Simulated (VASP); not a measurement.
Set up this calculation in VASP 6.6.1, as the native input.

* Task: relaxation of cell and atoms
* Functional: PBEsol
* Potentials or basis: VASP PAW PBE potentials, release 64 (Ge_d)
* Cutoff: 600 eV
* k mesh: 14 × 14 × 14
* Occupations: fermi-dirac, width 0.05 eV
* Spin: no spin polarisation
* Target pressure: 4 GPa
* Dipole correction: no
* Further INCAR settings: ALGO = Normal; EDIFF = 1e-07; IBRION = 2; EDIFFG = -0.002; NSW = 100; ISIF = 3

The structure of Ge lies in POSCAR:

```
Ge
1.0
    0.0000000000      2.8379546729      2.8379546729
    2.8379546729      0.0000000000      2.8379546729
    2.8379546729      2.8379546729      0.0000000000
Ge
2
Direct
    0.5000000000      0.5000000000      0.5000000000
    0.7500000000      0.7500000000      0.7500000000
```

These files were run (other wordings do the same):

INCAR

```
PREC = Accurate
ENCUT = 600
EDIFF = 1E-7
ISMEAR = -1
SIGMA = 0.05
LREAL = F
LASPH = T
NELM = 60
ALGO = Normal
ISIF = 3
LWAVE = F
LCHARG = F
GGA = PS
IBRION = 2
NSW = 100
EDIFFG = -0.002
PSTRESS = 40.0
```

KPOINTS

```
Automatic mesh
0
Gamma
  14 14 14
```

Potentials or basis: VASP PAW PBE potentials, release 64 (Ge_d).

Launch:

```console
$ cat potpaw_PBE.64/Ge_d/POTCAR > POTCAR
$ mpirun -np 1 vasp_std > vasp.out
```

It gave:

```yaml
Relaxed_volume: 21.67 Å³/atom
Relaxed_cell: a = 3.943 Å, b = 3.943 Å, c = 3.943 Å, α = 60.00°, β = 60.00°, γ = 60.00°
Space_group_after_relaxing_to_0.1_Å: Fd-3m (No. 227)
Energy_change_on_relaxing_the_run_minimises_the_enthalpy: +13.8 meV/atom
Ionic_steps: 15
Pressure_after_relaxing: 4.0 GPa
Band_gap_on_the_k_mesh: 0.26 eV (least direct gap 0.40 eV)
```

Caveat: the cell is relaxed towards a set pressure, so the run minimises the enthalpy, not the energy; the PAW data sets were made with another functional, which shifts forces and pressure a little.

Run time: 4.1 min on 1 thread of Intel(R) Xeon(R) Platinum 8559C (Emerald Rapids), with other jobs on the host, peak memory 0.24 GiB.
